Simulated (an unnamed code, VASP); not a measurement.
Two plane-wave programs on Te

The input INCAR:

```
SYSTEM = Te
PREC = Accurate
ENCUT = 520
EDIFF = 1E-7
ISMEAR = -1
SIGMA = 0.1
LREAL = .False.
LASPH = .True.
NELM = 100
ALGO = Normal
ISIF = 2
LWAVE = .False.
LCHARG = .True.
GGA = PE
LELF = .True.
LVHAR = .True.
NBANDS = 9
```

KPOINTS

```
regular mesh
0
Gamma
  18 18 18
  0 0 0
```

The input POSCAR:

```
Te
1.0
    0.0000000000      2.4512019572      2.4512019572
    2.4512019572      0.0000000000      2.4512019572
    2.4512019572      2.4512019572      0.0000000000
Te
1
Direct
    0.0000000000      0.0000000000      0.0000000000
```

Input for the unnamed code:

```yaml
crystal:
  lattice:
    - [0.0, 2.4512019572, 2.4512019572]
    - [2.4512019572, 0.0, 2.4512019572]
    - [2.4512019572, 2.4512019572, 0.0]
  atoms:
    - { symbol: Te, position: [0.0, 0.0, 0.0] }
hamiltonian:
  xc: pbe
  pseudopotentials:
    kind: paw
    paw:
      Te: "pseudopotentials/Te.paw"
basis:
  ecutwfc: 420
  fft_grid_basis: typed
kpoints:
  mp_grid: { grid: [18, 18, 18], shift: [0, 0, 0] }
magnetization:
  spin_polarized: false
scf:
  occupations: { method: fermi_dirac, width: 0.1 }
output:
  stress: true
```

Alike in both runs: task single point; functional PBE; k mesh 18 × 18 × 18; occupations fermi-dirac, width 0.1 eV; no spin polarisation.

```csv
,VASP,unnamed code
version,VASP 6.6.1,unnamed code
potentials or method,"VASP PAW PBE potentials, release 64 (Te)","plane waves (420 eV) with PAW, scalar-relativistic"
plane-wave cutoff (eV),520,420
valence electrons in the cell,6,16
```

```tsv
	VASP	unnamed code	unnamed code less VASP
pressure (GPa)	-2.0	-1.9	+0.08
```

VASP's potentials hold 6 valence electrons a cell and the unnamed code's 16, so a difference there can come from the potentials and not from the codes.

Neither program's run includes spin-orbit coupling.
